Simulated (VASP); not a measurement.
# B3P2 (P4/mbm) in VASP: relaxation of cell and atoms with PBE

Aim: the relaxation of cell and atoms of B3P2 with PBE.

Program: VASP 6.6.1. These are calculated values, not measurements. Logs are shortened: lines on timing, memory, paths and dates and some standing lists are left out, and cuts for length are marked.

## Step 1: The cell of the first run

The structure is tetragonal, space group P4/mbm (No. 127). Conventional cell: a = 5.996 Å, b = 5.996 Å, c = 3.192 Å, α = 90.00°, β = 90.00°, γ = 90.00°. B (site symmetry 4/m) has 4 P at 2.14 Å within 2.8 Å. B (site symmetry m2m) has 1 B at 1.61 Å and 2 P at 1.91 Å within 2.1 Å. Within 2.5 Å of P (site symmetry m2m) lie 4 B at 1.91 to 2.14 Å.

## Step 2: Relaxation of cell and atoms, PBE

Contents of INCAR:

```
  PREC = Accurate
  ENCUT = 600
  EDIFF = 1E-6
  ISMEAR = 0
  SIGMA = 0.1
  LREAL = False
  LASPH = True
  NELM = 100
  ALGO = Normal
  ISIF = 3
  LWAVE = False
  LCHARG = False
  GGA = PE
  IBRION = 2
  NSW = 100
  EDIFFG = -0.01
```

Contents of KPOINTS:

```
regular mesh
0
Gamma
  6 6 12
```

Contents of POSCAR:

```
B3P2
1.0
    5.9958051601      0.0000000000      0.0000000000
    0.0000000000      5.9958051601      0.0000000000
    0.0000000000      0.0000000000      3.1920788606
B P
6 4
Direct
    0.0000000000      0.0000000000      0.0000000000
    0.5000000000      0.5000000000      0.0000000000
    0.0951140164      0.5951140164      0.5000000000
    0.4048859836      0.0951140164      0.5000000000
    0.9048859836      0.4048859836      0.5000000000
    0.5951140164      0.9048859836      0.5000000000
    0.2197668258      0.7197668258      0.0000000000
    0.2802331742      0.2197668258      0.0000000000
    0.7802331742      0.2802331742      0.0000000000
    0.7197668258      0.7802331742      0.0000000000
```

Potentials or basis: VASP PAW PBE potentials, release 64 (B, P).

Started as:

```bash
$ cat potpaw_PBE.64/B/POTCAR potpaw_PBE.64/P/POTCAR > POTCAR
$ mpirun -np 1 vasp_std > vasp.out
```

OUTCAR:

```text
PREC = Accurate
   ENCUT = 600
   EDIFF = 1E-6
   ISMEAR = 0
   LREAL = False
   LASPH = True
   NELM = 100
   ISIF = 3
   GGA = PE
   IBRION = 2
   NSW = 100
   EDIFFG = -0.01

 ion  position               nearest neighbor table
   1  0.000  0.000  0.000-   7 2.14   8 2.14   9 2.14  10 2.14
   2  0.500  0.500  0.000-   7 2.14   8 2.14   9 2.14  10 2.14
   3  0.095  0.595  0.500-   5 1.61   7 1.91   7 1.91
   4  0.405  0.095  0.500-   6 1.61   8 1.91   8 1.91
   5  0.905  0.405  0.500-   3 1.61   9 1.91   9 1.91
   6  0.595  0.905  0.500-   4 1.61  10 1.91  10 1.91
   7  0.220  0.720  0.000-   3 1.91   3 1.91   1 2.14   2 2.14
   8  0.280  0.220  0.000-   4 1.91   4 1.91   1 2.14   2 2.14
   9  0.780  0.280  0.000-   5 1.91   5 1.91   1 2.14   2 2.14
  10  0.720  0.780  0.000-   6 1.91   6 1.91   1 2.14   2 2.14

  LATTYP: Found a simple tetragonal cell.
 ALAT       =     5.9958051601
 C/A-ratio  =     0.5323853553

  Lattice vectors:

 A1 = (   5.9958051601,   0.0000000000,   0.0000000000)
 A2 = (   0.0000000000,   5.9958051601,   0.0000000000)
 A3 = (   0.0000000000,   0.0000000000,   3.1920788606)

Analysis of symmetry for initial positions (statically):
=====================================================================
 Subroutine PRICEL returns:
 Original cell was already a primitive cell.

 Routine SETGRP: Setting up the symmetry group for a
 simple tetragonal supercell.

 Subroutine GETGRP returns: Found 16 space group operations
 (whereof  8 operations were pure point group operations)
 out of a pool of 16 trial point group operations.

The static configuration has the point symmetry C_4h.
 The point group associated with its full space group is D_4h.

Analysis of symmetry for dynamics (positions and initial velocities):
=====================================================================
 Subroutine PRICEL returns:
 Original cell was already a primitive cell.

 Routine SETGRP: Setting up the symmetry group for a
 simple tetragonal supercell.

 Subroutine GETGRP returns: Found 16 space group operations
 (whereof  8 operations were pure point group operations)
 out of a pool of 16 trial point group operations.

The dynamic configuration has the point symmetry C_4h.
 The point group associated with its full space group is D_4h.

 Subroutine INISYM returns: Found 16 space group operations
 (whereof  8 operations are pure point group operations),
 and found     1 'primitive' translations

----------------------------------------------------------------------------------------

                                     Primitive cell

  volume of cell :     114.7542

  direct lattice vectors                    reciprocal lattice vectors
     5.995805160  0.000000000  0.000000000     0.166783272  0.000000000  0.000000000
     0.000000000  5.995805160  0.000000000     0.000000000  0.166783272  0.000000000
     0.000000000  0.000000000  3.192078861     0.000000000  0.000000000  0.313275468

  length of vectors
     5.995805160  5.995805160  3.192078861     0.166783272  0.166783272  0.313275468

  position of ions in fractional coordinates (direct lattice)
     0.000000000  0.000000000  0.000000000
     0.500000000  0.500000000  0.000000000
     0.095114016  0.595114016  0.500000000
     0.404885984  0.095114016  0.500000000
     0.904885984  0.404885984  0.500000000
     0.595114016  0.904885984  0.500000000
     0.219766826  0.719766826  0.000000000
     0.280233174  0.219766826  0.000000000
     0.780233174  0.280233174  0.000000000
     0.719766826  0.780233174  0.000000000

  ion indices of the primitive-cell ions
   primitive index   ion index
                 1           1
                 2           2
                 3           3
                 4           4
                 5           5
                 6           6
                 7           7
                 8           8
                 9           9
                10          10

----------------------------------------------------------------------------------------

 KPOINTS: regular mesh

Automatic generation of k-mesh.
 Grid dimensions read from file:
 generate k-points for:    6    6   12

 Generating k-lattice:

  Cartesian coordinates                     Fractional coordinates (reciprocal lattice)
     0.027797212  0.000000000  0.000000000     0.166666667  0.000000000  0.000000000
     0.000000000  0.027797212  0.000000000     0.000000000  0.166666667  0.000000000
     0.000000000  0.000000000  0.026106289     0.000000000  0.000000000  0.083333333

  Length of vectors
     0.027797212  0.027797212  0.026106289

  Shift w.r.t. Gamma in fractional coordinates (k-lattice)
     0.000000000  0.000000000  0.000000000

 Subroutine IBZKPT returns following result:
 ===========================================

 Found     70 irreducible k-points:

 Following reciprocal coordinates:
            Coordinates               Weight
  0.000000  0.000000  0.000000      1.000000
  0.166667  0.000000  0.000000      4.000000
  0.333333  0.000000  0.000000      4.000000
  0.500000  0.000000  0.000000      2.000000
  0.166667  0.166667  0.000000      4.000000
  0.333333  0.166667  0.000000      8.000000
[... 16 lines left out ...]
  0.333333  0.000000  0.166667      8.000000
  0.500000  0.000000  0.166667      4.000000
 [... further k-points ...]
   k-points           NKPTS =     70   k-points in BZ     NKDIM =     70   number of bands    NBANDS=     25
   number of dos      NEDOS =    301   number of ions     NIONS =     10
   total plane-waves  NPLWV =  64512
   dimension x,y,z NGX =    48 NGY =   48 NGZ =   28
   dimension x,y,z NGXF=    96 NGYF=   96 NGZF=   56
   ions per type =               6   4
   NGX,Y,Z   is equivalent  to a cutoff of  13.31, 13.31, 14.58 a.u.
   NGXF,Y,Z  is equivalent  to a cutoff of  26.62, 26.62, 29.17 a.u.
 SYSTEM =  unknown system
   PREC   = accura    normal or accurate (medium, high low for compatibility)
   ISTART =      0    job   : 0-new  1-cont  2-samecut
   ICHARG =      2    charge: 1-file 2-atom 10-const
   ISPIN  =      1    spin polarized calculation?
   LNONCOLLINEAR =      F non collinear calculations
   LSORBIT =      F    spin-orbit coupling
   LASPH  =      T    aspherical Exc in radial PAW
   ENCUT  =  600.0 eV  44.10 Ry    6.64 a.u.  11.98 11.98  6.38*2*pi/ulx,y,z
   NELM   =    100;   NELMIN=  2; NELMDL= -5     # of ELM steps
   EDIFF  = 0.1E-05   stopping-criterion for ELM
   LREAL  =      F    real-space projection
   EDIFFG = -.1E-01   stopping-criterion for IOM
   NSW    =    100    number of steps for IOM
   IBRION =      2    ionic relax: 0-MD 1-quasi-New 2-CG
   NFREE  =      1    steps in history (QN), initial steepest desc. (CG)
   ISIF   =      3    stress and relaxation
   ISYM   =      2    0-nonsym 1-usesym 2-fastsym
   POTIM  = 0.5000    time-step for ionic-motion
   TEBEG  =    0.0;   TEEND  =   0.0 temperature during run
   PSTRESS=    0.0 pullay stress
   NELECT =      38.0000    total number of electrons
   NUPDOWN=      -1.0000    fix difference up-down
   EMIN   =  10.00;   EMAX   =-10.00  energy-range for DOS
   EFERMI =   0.00;   METHOD = LEGACY
   ISMEAR =     0;   SIGMA  =   0.10  broadening in eV -4-tet -1-fermi 0-gaus
   EFERMI_NEDOS =   21; number of points for ismear=-14 and -15
   IALGO  =     38    algorithm
   IMIX   =      4    mixing-type and parameters
     AMIX     =   0.40;   BMIX     =  1.00
     AMIX_MAG =   1.60;   BMIX_MAG =  1.00
  volume/ion in A,a.u.               =      11.48        77.44
  Fermi-wavevector in a.u.,A,eV,Ry     =   1.132609  2.140320 17.453581  1.282802
  Thomas-Fermi vector in A             =   2.269310
   LORBIT       =      0    0 simple, 1 ext, 2 COOP (PROOUT), +10 PAW based schemes
   GGA     = PE    functional components
   LHFCALC =     F    Hartree Fock is set to
   AEXX    =    0.0000 exact exchange contribution
   IVDW    =     0    specifies the selected vdW correction
   LEPSILON=     F    determine dielectric tensor
   LRPA    =     F    only Hartree local field effects (RPA)
 conjugate gradient relaxation of ions
 non-spin polarized calculation
 Gauss-broadening in eV      SIGMA  =   0.10
  energy-cutoff  :      600.00
  volume of cell :      114.75
 maximum number of plane-waves:      3868
 NGX is ok and might be reduce to    48

--------------------------------------- Ionic step        1  -------------------------------------------

 number of electron      37.9999999 magnetization

 Free energy of the ion-electron system (eV)
  ---------------------------------------------------
  ext. energy  EPLUGINS =         0.00000000
  ---------------------------------------------------
  free energy    TOTEN  =       -55.04570146 eV

  energy without entropy =      -55.03203987  energy(sigma->0) =      -55.03887067

------------------------ aborting loop because EDIFF is reached ----------------------------------------

  FORCE on cell =-STRESS in cart. coord.  units (eV):
  Direction    XX          YY          ZZ          XY          YZ          ZX
  --------------------------------------------------------------------------------------
  -------------------------------------------------------------------------------------
  Total       -0.2556077     -0.2556077     -0.2173789      0.0000000      0.0000000      0.0000000
  in kB       -3.5687481     -3.5687481     -3.0350041      0.0000000      0.0000000      0.0000000
  external PRESSURE =      -3.3908334 kB  Pullay stress =       0.0000000 kB
[... 117 lines left out ...]
  energy  without entropy=      -55.0346590030  energy(sigma->0) =      -55.04126057

--------------------------------------- Ionic step        4  -------------------------------------------

 number of electron      37.9999999 magnetization

 Free energy of the ion-electron system (eV)
  ---------------------------------------------------
  ext. energy  EPLUGINS =         0.00000000
  ---------------------------------------------------
  free energy    TOTEN  =       -55.04823973 eV

  energy without entropy =      -55.03484827  energy(sigma->0) =      -55.04154400

 E-fermi :   6.6168     XC(G=0): -10.9264

 val. band max:        6.6130411173   @ k =   0.5000   0.0000   0.1667
 cond. band min:       6.6359148717   @ k =   0.3333   0.0000   0.5000
 fundamental gap:      0.0228737544
 Fermi energy:         6.6167757682

 k-point     1 :       0.0000    0.0000    0.0000
  band No.  band energies     occupation
      1      -8.4287      2.00000
      2      -5.9613      2.00000
      3      -5.9613      2.00000
      4      -4.8841      2.00000
      5      -3.2231      2.00000
      6      -1.6727      2.00000
[... 661 lines left out ...]
     24       8.9812      0.00000
     25      11.5372      0.00000

 [... further k-points ...]

------------------------ aborting loop because EDIFF is reached ----------------------------------------

  FORCE on cell =-STRESS in cart. coord.  units (eV):
  Direction    XX          YY          ZZ          XY          YZ          ZX
  --------------------------------------------------------------------------------------
  -------------------------------------------------------------------------------------
  Total       -0.0053052     -0.0053052      0.0168445      0.0000000      0.0000000      0.0000000
  in kB       -0.0742985     -0.0742985      0.2359053      0.0000000      0.0000000      0.0000000
  external PRESSURE =       0.0291028 kB  Pullay stress =       0.0000000 kB
[... 25 lines left out ...]
  FREE ENERGIE OF THE ION-ELECTRON SYSTEM (eV)
  ---------------------------------------------------
  free  energy   TOTEN  =       -55.0482397323 eV

  energy  without entropy=      -55.0348482695  energy(sigma->0) =      -55.04154400

 reached required accuracy - stopping structural energy minimisation
```

Wall time 11 min (1 thread of Intel Xeon 8259CL, shared host); peak memory 0.37 GiB.

Results:

| Quantity | Value |
| --- | --- |
| Free energy | -55.0482 eV |
| Relaxed volume | 11.44 Å³/atom |
| Relaxed cell | a = 5.986 Å, b = 5.986 Å, c = 3.193 Å, α = 90.00°, β = 90.00°, γ = 90.00° |
| Space group after relaxing (to 0.1 Å) | P4/mbm (No. 127) |
| Energy gained by relaxing | 0.3 meV/atom |
| Ionic steps | 4 |
| Pressure after relaxing | 0.0 GPa |
| Largest force after relaxing | 0.009 eV/Å |
| Band gap on the k mesh | zero (bands 19 and 20 overlap by 2.90 eV) |

Forces on the atoms (eV/Å):
```
B    0.000  0.000  0.000
B    0.000  0.000  0.000
B    0.002  0.002  0.000
B   -0.002  0.002  0.000
B   -0.002 -0.002  0.000
B    0.002 -0.002  0.000
P    0.006  0.006  0.000
P   -0.006  0.006  0.000
P   -0.006 -0.006  0.000
P    0.006 -0.006  0.000
```

Step by step:
```tsv
step	energy change (eV)	largest force (eV/Å)	pressure (GPa)	volume (Å³)
1	0.0000	0.2070	-0.34	114.75
2	0.0008	0.2542	0.12	114.35
3	-0.0022	0.0150	-0.13	114.57
4	-0.0025	0.0089	0.00	114.40
```

Final structure:
```
CELL_PARAMETERS angstrom
5.98572 0.00000 0.00000
0.00000 5.98572 0.00000
0.00000 0.00000 3.19299
ATOMIC_POSITIONS crystal
B 0.00000 0.00000 0.00000
B 0.50000 0.50000 0.00000
B 0.09571 0.59571 0.50000
B 0.40429 0.09571 0.50000
B 0.90429 0.40429 0.50000
B 0.59571 0.90429 0.50000
P 0.21972 0.71972 0.00000
P 0.28028 0.21972 0.00000
P 0.78028 0.28028 0.00000
P 0.71972 0.78028 0.00000
```

Levels at points of the mesh, in eV from the Fermi level:
| k point | band 16 | band 17 | band 18 | band 19 | band 20 | band 21 | band 22 | band 23 |
| --- | --- | --- | --- | --- | --- | --- | --- | --- |
| (0.00, 0.00, 0.00) | -1.64 | -0.20 | 0.25 | 1.16 | 1.16 | 1.42 | 2.03 | 2.54 |
| (0.50, 0.00, 0.00) | -1.56 | -0.26 | -0.26 | 0.59 | 0.59 | 2.14 | 2.14 | 2.72 |
| (0.50, 0.50, 0.00) | -2.07 | -0.99 | -0.99 | 0.61 | 0.61 | 3.06 | 3.06 | 3.23 |
| (0.00, 0.00, 0.50) | -3.17 | -1.44 | -1.44 | -0.66 | -0.66 | 1.21 | 2.09 | 2.39 |
| (0.50, 0.00, 0.50) | -1.96 | -1.56 | -1.56 | -1.14 | -1.14 | 0.26 | 0.26 | 2.18 |
| (0.50, 0.50, 0.50) | -3.31 | -1.85 | -1.85 | -1.61 | -1.61 | 1.32 | 1.32 | 1.89 |

The gap in the log of VASP goes by the Fermi energy; the results here count the filled bands.